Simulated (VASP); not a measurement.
The system is NiO.

```
Ni O
1.0
     0.00000    2.08590    2.08590
     2.08590    0.00000    2.08590
     2.08590    2.08590    0.00000
Ni O
1 1
Cartesian
  0.0000 0.0000 0.0000
  2.0859 2.0859 2.0859
```

Base run:

- Program: VASP 6.6.1
- Functional: PBE
- Dispersion: D3(BJ)
- Potentials or basis: VASP PAW PBE potentials, release 64 (Ni, O)
- Cutoff: 600 eV
- k mesh: 13 × 13 × 13
- Occupations: fermi-dirac, width 0.15 eV
- Spin: collinear spin, ferromagnetic start
- Starting moments: [2.0, 0.0] μB
- Hubbard terms: Ni d U = 1.5 eV

Its results: pressure 3.8 GPa; net moment 1.95 μB per cell; site moments Ni +1.63; O +0.28 μB.

Problem. The run is repeated on the same cell with these changes: hubbard terms from Ni d U = 1.5 eV to Ni d U = 6.0 eV. What comes out?

Solution. Pressure 0.1 GPa; net moment 2.00 μB per cell; site moments Ni +1.82; O +0.18 μB.

Caveats: a cell with one magnetic atom can't hold antiferromagnetic order, which such compounds often take; the cell stands under pressure (at least some runs).

Run times: of two timed runs behind this (PBE+D3(BJ)+U single point; inputs of 2 atoms), the shorter needed 2.5 min of wall time and the longer 2.8 min, on one MPI rank of Intel Xeon 8259CL. Launch command: `mpirun -np 1 vasp_std > vasp.out`. The hosts were shared, so the times are rough.
